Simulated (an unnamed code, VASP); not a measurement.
## Mo: VASP beside the unnamed code

```
CELL_PARAMETERS angstrom
1.46300 0.84466 6.31534
-1.46300 0.84466 6.31534
0.00000 -1.68933 6.31534
ATOMIC_POSITIONS crystal
Mo 0.00000 0.00000 0.00000
Mo 0.22453 0.22453 0.22453
Mo 0.77547 0.77547 0.77547
```

Alike in both runs: functional PBEsol; k mesh 18 × 18 × 18; occupations gaussian, width 0.1 eV; no spin polarisation.

The unnamed code relaxed the structure, and its values are those at the end. VASP's run is a single point on that final structure, the one shown.

```csv
,VASP,unnamed code
version,VASP 6.6.1,unnamed code
potentials or method,"VASP PAW PBE potentials, release 64 (Mo_sv)","scalar-relativistic, plane waves, PAW"
plane-wave cutoff (eV),520,420
valence electrons in the cell,42,42
```

|  | VASP | unnamed code | unnamed code less VASP |
| --- | --- | --- | --- |
| gap on the k mesh at the Fermi level (eV) | none | none | - |
| pressure (GPa) | 0.5 | 0.0 | -0.53 |
| rms of the force components (eV/Å) | 0.004 | 0.002 | -0.0017 |

VASP's potentials were made for PBE, not for PBEsol. A gap of «none» marks a metal or a gap that the smearing closes.
